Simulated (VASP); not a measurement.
# InSb (I-4m2) in VASP: notebook

Runs on InSb. Level: PBEsol. Tasks: single point.

All numbers are computed with VASP 6.6.1; they aren't measurements. Logs are shortened: lines on timing, memory, paths and dates and some standing lists are left out, and cuts for length are marked.

## Step 1: The cell of the first run

Symmetry: I-4m2, No. 119, tetragonal system. Conventional cell: a = 4.581 Å, b = 4.581 Å, c = 6.381 Å, α = 90.00°, β = 90.00°, γ = 90.00°. In (site symmetry -4m2) has 4 Sb at 2.79 Å within 3.7 Å. Within 3.7 Å of Sb (site symmetry -4m2) lie 4 In at 2.79 Å.

## Step 2: Single point, PBEsol (strain +0.000 along x and y, -0.015 along z)

File INCAR:

```
SYSTEM = InSb
ALGO = Normal
EDIFF = 1E-7
ENCUT = 520
GGA = PS
ISIF = 2
ISMEAR = 0
LASPH = .True.
LCHARG = .False.
LREAL = .False.
LWAVE = .False.
NBANDS = 16
NELM = 80
PREC = Accurate
SIGMA = 0.15
```

File KPOINTS:

```
k-points
0
Gamma
  12 12 12
  0 0 0
```

File POSCAR:

```
InSb
1.0
    0.0000000000      3.2391000000      3.1905135000
    3.2391000000      0.0000000000      3.1905135000
    3.2391000000      3.2391000000      0.0000000000
In Sb
1 1
Direct
    0.0000000000      0.0000000000      0.0000000000
    0.7500000000      0.7500000000      0.7500000000
```

Potentials or basis: VASP PAW PBE potentials, release 64 (In_d, Sb).

Command:

```
$ cat potpaw_PBE.64/In_d/POTCAR potpaw_PBE.64/Sb/POTCAR > POTCAR
$ mpirun -np 1 vasp_std > vasp.out
```

OUTCAR:

```text
SYSTEM = InSb
   EDIFF = 1E-7
   ENCUT = 520
   GGA = PS
   ISIF = 2
   ISMEAR = 0
   LASPH = .True.
   LREAL = .False.
   NELM = 80
   PREC = Accurate

 ion  position               nearest neighbor table
   1  0.000  0.000  0.000-   2 2.79   2 2.79   2 2.79   2 2.79
   2  0.750  0.750  0.750-   1 2.79   1 2.79   1 2.79   1 2.79

  LATTYP: Found a body centered tetragonal cell.
 ALAT       =     4.5807791499
 C/A-ratio  =     1.3930003589

  Lattice vectors:

 A1 = (   0.0000000000,  -3.2391000000,  -3.1905135000)
 A2 = (   0.0000000000,   3.2391000000,  -3.1905135000)
 A3 = (   3.2391000000,   0.0000000000,   3.1905135000)

Analysis of symmetry for initial positions (statically):
=====================================================================
 Subroutine PRICEL returns:
 Original cell was already a primitive cell.

 Routine SETGRP: Setting up the symmetry group for a
 body centered tetragonal supercell.

 Subroutine GETGRP returns: Found  8 space group operations
 (whereof  8 operations were pure point group operations)
 out of a pool of 16 trial point group operations.

The static configuration has the point symmetry D_2d.

Analysis of symmetry for dynamics (positions and initial velocities):
=====================================================================
 Subroutine PRICEL returns:
 Original cell was already a primitive cell.

 Routine SETGRP: Setting up the symmetry group for a
 body centered tetragonal supercell.

 Subroutine GETGRP returns: Found  8 space group operations
 (whereof  8 operations were pure point group operations)
 out of a pool of 16 trial point group operations.

The dynamic configuration has the point symmetry D_2d.

 Subroutine INISYM returns: Found  8 space group operations
 (whereof  8 operations are pure point group operations),
 and found     1 'primitive' translations

----------------------------------------------------------------------------------------

                                     Primitive cell

  volume of cell :      66.9483

  direct lattice vectors                    reciprocal lattice vectors
     0.000000000  3.239100000  3.190513500    -0.154363867  0.154363867  0.156714585
     3.239100000  0.000000000  3.190513500     0.154363867 -0.154363867  0.156714585
     3.239100000  3.239100000  0.000000000     0.154363867  0.154363867 -0.156714585

  length of vectors
     4.546553112  4.546553112  4.580779150     0.268730102  0.268730102  0.268730102

  position of ions in fractional coordinates (direct lattice)
     0.000000000  0.000000000  0.000000000
     0.750000000  0.750000000  0.750000000

  ion indices of the primitive-cell ions
   primitive index   ion index
                 1           1
                 2           2

----------------------------------------------------------------------------------------

 KPOINTS: k-points

Automatic generation of k-mesh.
 Grid dimensions read from file:
 generate k-points for:   12   12   12

 Generating k-lattice:

  Cartesian coordinates                     Fractional coordinates (reciprocal lattice)
    -0.012863656  0.012863656  0.013059549     0.083333333  0.000000000  0.000000000
     0.012863656 -0.012863656  0.013059549     0.000000000  0.083333333  0.000000000
     0.012863656  0.012863656 -0.013059549     0.000000000  0.000000000  0.083333333

  Length of vectors
     0.022394175  0.022394175  0.022394175

  Shift w.r.t. Gamma in fractional coordinates (k-lattice)
     0.000000000  0.000000000  0.000000000

 Subroutine IBZKPT returns following result:
 ===========================================

 Found    163 irreducible k-points:

 Following reciprocal coordinates:
            Coordinates               Weight
  0.000000  0.000000  0.000000      1.000000
  0.083333  0.000000  0.000000      8.000000
  0.166667  0.000000  0.000000      8.000000
  0.250000  0.000000  0.000000      8.000000
  0.333333 -0.000000  0.000000      8.000000
  0.416667  0.000000  0.000000      8.000000
[... 16 lines left out ...]
  0.500000  0.166667  0.000000      8.000000
 -0.416667  0.166667  0.000000      8.000000
 [... further k-points ...]
   k-points           NKPTS =    163   k-points in BZ     NKDIM =    163   number of bands    NBANDS=     16
   number of dos      NEDOS =    301   number of ions     NIONS =      2
   total plane-waves  NPLWV =  46656
   dimension x,y,z NGX =    36 NGY =   36 NGZ =   36
   dimension x,y,z NGXF=    72 NGYF=   72 NGZF=   72
   ions per type =               1   1
   NGX,Y,Z   is equivalent  to a cutoff of  13.16, 13.16, 13.07 a.u.
   NGXF,Y,Z  is equivalent  to a cutoff of  26.33, 26.33, 26.13 a.u.
 SYSTEM =  InSb
   PREC   = accura    normal or accurate (medium, high low for compatibility)
   ISTART =      0    job   : 0-new  1-cont  2-samecut
   ICHARG =      2    charge: 1-file 2-atom 10-const
   ISPIN  =      1    spin polarized calculation?
   LNONCOLLINEAR =      F non collinear calculations
   LSORBIT =      F    spin-orbit coupling
   LASPH  =      T    aspherical Exc in radial PAW
   ENCUT  =  520.0 eV  38.22 Ry    6.18 a.u.   8.45  8.45  8.52*2*pi/ulx,y,z
   NELM   =     80;   NELMIN=  2; NELMDL= -5     # of ELM steps
   EDIFF  = 0.1E-06   stopping-criterion for ELM
   LREAL  =      F    real-space projection
   EDIFFG = 0.1E-05   stopping-criterion for IOM
   NSW    =      0    number of steps for IOM
   IBRION =     -1    ionic relax: 0-MD 1-quasi-New 2-CG
   NFREE  =      0    steps in history (QN), initial steepest desc. (CG)
   ISIF   =      2    stress and relaxation
   ISYM   =      2    0-nonsym 1-usesym 2-fastsym
   POTIM  = 0.5000    time-step for ionic-motion
   TEBEG  =    0.0;   TEEND  =   0.0 temperature during run
   PSTRESS=    0.0 pullay stress
   NELECT =      18.0000    total number of electrons
   NUPDOWN=      -1.0000    fix difference up-down
   EMIN   =  10.00;   EMAX   =-10.00  energy-range for DOS
   EFERMI =   0.00;   METHOD = LEGACY
   ISMEAR =     0;   SIGMA  =   0.15  broadening in eV -4-tet -1-fermi 0-gaus
   EFERMI_NEDOS =   21; number of points for ismear=-14 and -15
   IALGO  =     38    algorithm
   IMIX   =      4    mixing-type and parameters
     AMIX     =   0.40;   BMIX     =  1.00
     AMIX_MAG =   1.60;   BMIX_MAG =  1.00
  volume/ion in A,a.u.               =      33.47       225.89
  Fermi-wavevector in a.u.,A,eV,Ry     =   1.056621  1.996724 15.190196  1.116448
  Thomas-Fermi vector in A             =   2.191864
   LORBIT       =      0    0 simple, 1 ext, 2 COOP (PROOUT), +10 PAW based schemes
   GGA     = PS    functional components
   LHFCALC =     F    Hartree Fock is set to
   AEXX    =    0.0000 exact exchange contribution
   IVDW    =     0    specifies the selected vdW correction
   LEPSILON=     F    determine dielectric tensor
   LRPA    =     F    only Hartree local field effects (RPA)
 non-spin polarized calculation
 Gauss-broadening in eV      SIGMA  =   0.15
  energy-cutoff  :      520.00
  volume of cell :       66.95
 maximum number of plane-waves:      1833
 NGX is ok and might be reduce to    36

 number of electron      17.9999996 magnetization

 Free energy of the ion-electron system (eV)
  ---------------------------------------------------
  ext. energy  EPLUGINS =         0.00000000
  ---------------------------------------------------
  free energy    TOTEN  =        -7.68831407 eV

  energy without entropy =       -7.68807126  energy(sigma->0) =       -7.68819267

 E-fermi :   5.2438     XC(G=0):  -8.9356

 val. band max:        5.1770134485   @ k =   0.0000   0.0000   0.0000
 cond. band min:       5.6226938928   @ k =   0.5000   0.0000   0.0000
 fundamental gap:      0.4456804444
 Fermi energy:         5.2437961258

 k-point     1 :       0.0000    0.0000    0.0000
  band No.  band energies     occupation
      1      -9.4495      2.00000
      2      -9.4495      2.00000
      3      -9.4466      2.00000
      4      -9.3583      2.00000
      5      -9.3566      2.00000
      6      -5.7222      2.00000
[... 8 lines left out ...]
     15      13.3303      0.00000
     16      13.5513      0.00000

 k-point     2 :       0.0833    0.0000    0.0000
  band No.  band energies     occupation
      1      -9.4524      2.00000
      2      -9.4479      2.00000
      3      -9.4457      2.00000
      4      -9.3585      2.00000
      5      -9.3567      2.00000
      6      -5.6569      2.00000
[... 8 lines left out ...]
     15      12.7754      0.00000
     16      12.9343      0.00000

 k-point     3 :       0.1667    0.0000    0.0000
  band No.  band energies     occupation
      1      -9.4620      2.00000
      2      -9.4436      2.00000
      3      -9.4417      2.00000
      4      -9.3588      2.00000
      5      -9.3568      2.00000
      6      -5.4661      2.00000
[... 8 lines left out ...]
     15      12.3548      0.00000
     16      12.4767      0.00000

 k-point     4 :       0.2500    0.0000    0.0000
  band No.  band energies     occupation
      1      -9.4752      2.00000
      2      -9.4382      2.00000
      3      -9.4364      2.00000
      4      -9.3589      2.00000
      5      -9.3565      2.00000
      6      -5.1670      2.00000
[... 8 lines left out ...]
     15      12.3637      0.00000
     16      12.4263      0.00000
[... 324 lines left out ...]
 k-point    22 :       0.4167    0.1667    0.0000
  band No.  band energies     occupation
      1      -9.5028      2.00000
      2      -9.4250      2.00000
      3      -9.4230      2.00000
      4      -9.3654      2.00000
      5      -9.3519      2.00000
      6      -4.4683      2.00000
[... 8 lines left out ...]
     15      13.7841      0.00000
     16      14.4245      0.00000

 k-point    23 :       0.5000    0.1667    0.0000
  band No.  band energies     occupation
      1      -9.5074      2.00000
      2      -9.4234      2.00000
      3      -9.4216      2.00000
      4      -9.3633      2.00000
      5      -9.3528      2.00000
      6      -4.1865      2.00000
[... 8 lines left out ...]
     15      14.1642      0.00000
     16      14.4486      0.00000

 k-point    24 :      -0.4167    0.1667    0.0000
  band No.  band energies     occupation
      1      -9.5069      2.00000
      2      -9.4233      2.00000
      3      -9.4226      2.00000
      4      -9.3609      2.00000
      5      -9.3548      2.00000
      6      -4.1468      2.00000
[... 8 lines left out ...]
     15      13.3818      0.00000
     16      13.6799      0.00000

 [... further k-points ...]

------------------------ aborting loop because EDIFF is reached ----------------------------------------

  FORCE on cell =-STRESS in cart. coord.  units (eV):
  Direction    XX          YY          ZZ          XY          YZ          ZX
  --------------------------------------------------------------------------------------
  -------------------------------------------------------------------------------------
  Total        0.6102424      0.6102424      0.7765861      0.0000000      0.0000000      0.0000000
  in kB       14.6040611     14.6040611     18.5849290      0.0000000      0.0000000      0.0000000
  external PRESSURE =      15.9310171 kB  Pullay stress =       0.0000000 kB

 VOLUME and BASIS-vectors are now :
 -----------------------------------------------------------------------------
  energy-cutoff  :      520.00
  volume of cell :       66.95
      direct lattice vectors                 reciprocal lattice vectors
     0.000000000  3.239100000  3.190513500    -0.154363867  0.154363867  0.156714585
     3.239100000  0.000000000  3.190513500     0.154363867 -0.154363867  0.156714585
     3.239100000  3.239100000  0.000000000     0.154363867  0.154363867 -0.156714585

 POSITION                                       TOTAL-FORCE (eV/Angst)
 -----------------------------------------------------------------------------------
      0.00000      0.00000      0.00000        -0.000000     -0.000000     -0.000000
      4.85865      4.85865      4.78577         0.000000      0.000000      0.000000
 -----------------------------------------------------------------------------------
    total drift:                                0.000000      0.000000     -0.000000

  FREE ENERGIE OF THE ION-ELECTRON SYSTEM (eV)
  ---------------------------------------------------
  free  energy   TOTEN  =        -7.6883140699 eV

  energy  without entropy=       -7.6880712634  energy(sigma->0) =       -7.68819267
```

It took 3.4 min on 1 thread of Intel Xeon Platinum 8375C at 2.90GHz (Ice Lake), shared host; peak memory 0.33 GiB.

Results:

```yaml
Free_energy: -7.6883 eV
Pressure: 1.6 GPa
Band_gap_on_the_k_mesh: 0.07 eV
```

Levels at points of the mesh, in eV from the valence-band top:
```
           k point  band 7  band 8  band 9  band 10  band 11  band 12
(0.00, 0.00, 0.00)   -0.15    0.00    0.00     0.07     2.93     2.97
(0.50, 0.00, 0.00)   -5.71   -1.06   -0.96     0.52     3.76     3.85
(0.50, 0.50, 0.00)   -5.95   -2.36   -2.36     1.20     1.20     8.25
(0.50, 0.00, 0.50)   -6.02   -2.28   -2.27     1.28     1.32     8.20
```

Caveat: the cell differs from its parent crystal (strain +0.000 along x and y, -0.015 along z); the smearing spreads over this small gap; semilocal functionals underestimate gaps, and a narrow one can read as zero; the PAW data sets were made with another functional, which shifts forces and pressure a little; spin-orbit coupling is left out, which moves the levels of the heavy elements.

## Step 3: Single point, PBEsol (strain -0.015 along x and y, +0.015 along z)

File INCAR:

```
SYSTEM = InSb
ALGO = Normal ; EDIFF = 1E-6
ENCUT = 520 ; GGA = PS
ISIF = 2 ; ISMEAR = 0
LASPH = .True. ; LCHARG = .False.
LREAL = .False. ; LWAVE = .False.
NBANDS = 16 ; NELM = 60
PREC = Accurate ; SIGMA = 0.15
```

KPOINTS is that of step 2.

File POSCAR:

```
InSb
1.0
    0.0000000000      3.1905135000      3.2876865000
    3.1905135000      0.0000000000      3.2876865000
    3.1905135000      3.1905135000      0.0000000000
In Sb
1 1
Direct
    0.0000000000      0.0000000000      0.0000000000
    0.7500000000      0.7500000000      0.7500000000
```

Potentials or basis: VASP PAW PBE potentials, release 64 (In_d, Sb).

Command:

```
$ cat potpaw_PBE.64/In_d/POTCAR potpaw_PBE.64/Sb/POTCAR > POTCAR
$ mpirun -np 1 vasp_std > vasp.out
```

Wall time 3.9 min (1 thread of Intel Xeon Platinum 8375C at 2.90GHz (Ice Lake), shared host); peak memory 0.33 GiB.

It converged, with:

| Property | Result |
| --- | --- |
| Free energy | -7.6855 eV |
| Pressure | 1.6 GPa |
| Band gap on the k mesh | zero (filled and empty bands touch) |

Stress tensor (GPa, compression positive):
```
1.88 0.00 0.00
0.00 1.88 0.00
0.00 0.00 1.01
```

Levels at points of the mesh, in eV from the Fermi level:
```csv
k point,band 6,band 7,band 8,band 9,band 10,band 11,band 12,band 13
"(0.00, 0.00, 0.00)",-10.99,-0.31,-0.24,-0.08,-0.08,2.77,2.77,2.84
"(0.50, 0.00, 0.00)",-9.57,-5.87,-1.27,-1.07,0.35,3.58,3.72,5.82
"(0.50, 0.50, 0.00)",-9.00,-6.25,-2.36,-2.36,1.20,1.27,8.07,8.07
"(0.50, 0.00, 0.50)",-8.91,-6.11,-2.53,-2.51,1.04,1.04,7.99,8.11
```

Caveat: the cell differs from its parent crystal (strain -0.015 along x and y, +0.015 along z); semilocal functionals underestimate gaps, and a narrow one can read as zero; the PAW data sets were made with another functional, which shifts forces and pressure a little; spin-orbit coupling is left out, which moves the levels of the heavy elements.

The gap in the log of VASP goes by the Fermi energy; the results here count the filled bands.